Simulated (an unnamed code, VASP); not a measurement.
# Two plane-wave programs on Ca3Zr2N

```
Ca Zr N
1.0
     7.10389    0.00000    0.00000
    -3.55195    6.15215    0.00000
     0.00000    0.00000    6.54839
Ca Zr N
3 2 1
Direct
  0.50000 0.00000 0.00000
  0.00000 0.50000 0.00000
  0.50000 0.50000 0.00000
  0.00000 0.00000 0.21024
  0.00000 0.00000 0.78976
  0.00000 0.00000 0.50000
```

Alike in both runs: functional PBE; k mesh 6 × 6 × 4; occupations gaussian, width 0.1 eV; no spin polarisation.

The unnamed code relaxed the structure, and its values are those at the end. VASP's run is a single point on that final structure, the one shown.

```csv
,VASP,unnamed code
version,VASP 6.6.1,unnamed code
potentials or method,"VASP PAW PBE potentials, release 64 (Ca_sv, Zr_sv, N)","scalar-relativistic, plane waves, PAW"
plane-wave cutoff (eV),520,420
valence electrons in the cell,59,59
```

|  | VASP | unnamed code | unnamed code less VASP |
| --- | --- | --- | --- |
| gap on the k mesh at the Fermi level (eV) | none | none | - |
| pressure (GPa) | 0.1 | 0.1 | -0.04 |
| rms of the force components (eV/Å) | 0.019 | 0.002 | -0.0173 |

A gap of «none» marks a metal or a gap that the smearing closes.

Cost of the runs:

|  | unnamed code | VASP |
| --- | --- | --- |
| wall time | 58 s | not given |
| run on | 1 thread | 1 core |
| processor | AMD EPYC 9R45 (Zen 5) | Intel Xeon Platinum 8488C (Sapphire Rapids) |
| launch command | `dft run input.yaml --threads 1 --pin off --max-ram 2560MiB --backend cpu --events-out ev --progress --plain --runs-dir out` | `mpirun -np 1 vasp_std > vasp.out` |

Each time is that of a single run on a host shared with other jobs, which can slow it. The unnamed code's time covers its whole relaxation, of 16 steps. The unnamed code was a development build. These times show the scale of the cost.
